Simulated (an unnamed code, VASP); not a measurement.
One calculation of Al2O3, two programs

Contents of INCAR:

```
SYSTEM = Al2O3
PREC = Accurate
ENCUT = 600
EDIFF = 1E-6
ISMEAR = 0
SIGMA = 0.05
LREAL = .FALSE.
LASPH = .TRUE.
NELM = 120
ALGO = Normal
ISIF = 2
LWAVE = .FALSE.
LCHARG = .TRUE.
GGA = PS
LELF = .TRUE.
LVHAR = .TRUE.
NBANDS = 20
GGA_COMPAT = .FALSE.
```

Contents of KPOINTS:

```
Automatic mesh
0
G
  9 9 9
  0 0 0
```

File POSCAR:

```
Al2O3
1.0
    1.5342500000      0.8857996505      5.4271000000
   -1.5342500000      0.8857996505      5.4271000000
    0.0000000000     -1.7715993010      5.4271000000
Al O
2 3
Direct
    0.8070662345      0.8070662345      0.8070662345
    0.3067220637      0.3067220637      0.3067220637
    0.9717869623      0.9717869623      0.9717869623
    0.4178883852      0.4178883852      0.4178883852
    0.1935353343      0.1935353343      0.1935353343
```

Input for the unnamed code:

```yaml
crystal:
  lattice:
    - [1.53425, 0.8857996505, 5.4271]
    - [-1.53425, 0.8857996505, 5.4271]
    - [0.0, -1.771599301, 5.4271]
  atoms:
    - { symbol: Al, position: [0.8070662345, 0.8070662345, 0.8070662345] }
    - { symbol: Al, position: [0.3067220637, 0.3067220637, 0.3067220637] }
    - { symbol: O, position: [0.9717869623, 0.9717869623, 0.9717869623] }
    - { symbol: O, position: [0.4178883852, 0.4178883852, 0.4178883852] }
    - { symbol: O, position: [0.1935353343, 0.1935353343, 0.1935353343] }
basis:
  ecutwfc: 520.0
kpoints:
  mp_grid: { grid: [9, 9, 9] }
hamiltonian:
  xc: pbesol
  pseudopotentials: { kind: paw, paw: { folder: soft_1 } }
scf:
  occupations: { method: gaussian, width: 0.05 }
output:
  forces: true
  stress: true
  eigenvalues: true
  write_density: true
  write_potential: true
  elf: true
  volumetric_format: npy
```

Alike in both runs: task single point; functional PBEsol; k mesh 9 × 9 × 9; occupations gaussian, width 0.05 eV; no spin polarisation.

```csv
,VASP,unnamed code
version,VASP 6.6.1,unnamed code
potentials or method,"VASP PAW PBE potentials, release 64 (Al, O), cutoff 600 eV","scalar-relativistic, plane waves, PAW"
valence electrons in the cell,24,24
```

VASP gave:

```
gap on the k mesh at the Fermi level (eV)                     : 3.99
least direct gap on the mesh (eV)                             : 3.99
pressure (GPa)                                                : 5.6
traceless stress, the component that is largest in VASP (GPa) : 18.12
rms of the force components (eV/Å)                            : 0.263
```

Estimate the unnamed code's values.

gap on the k mesh at the Fermi level (eV): 3.99; least direct gap on the mesh (eV): 3.99; pressure (GPa): 5.7; traceless stress, the component that is largest in VASP (GPa): 18.00; rms of the force components (eV/Å): 0.256.

VASP's potentials were made for PBE, not for PBEsol, and the unnamed code warns of the same on its side. Atom by atom the forces differ by 0.008 eV/Å (rms over components). With one functional, cell and mesh, what is left measures potentials, basis and numerics.

Cost of the runs:

|  | unnamed code | VASP |
| --- | --- | --- |
| wall time | 5.5 s | not given |
| run on | 1 thread | 1 core |
| processor | Intel Xeon 6975P-C (Granite Rapids) | Intel Xeon 8259CL |
| launch command | `dft run input.yaml --threads 1 --pin off --max-ram 2048MiB --backend cpu --events-out ev --progress --plain --runs-dir out` | `mpirun -np 1 vasp_std > vasp.out` |

Each run was timed once on a host shared with other jobs, which can slow it. A run may also have computed things that aren't shown. The unnamed code was a development build.
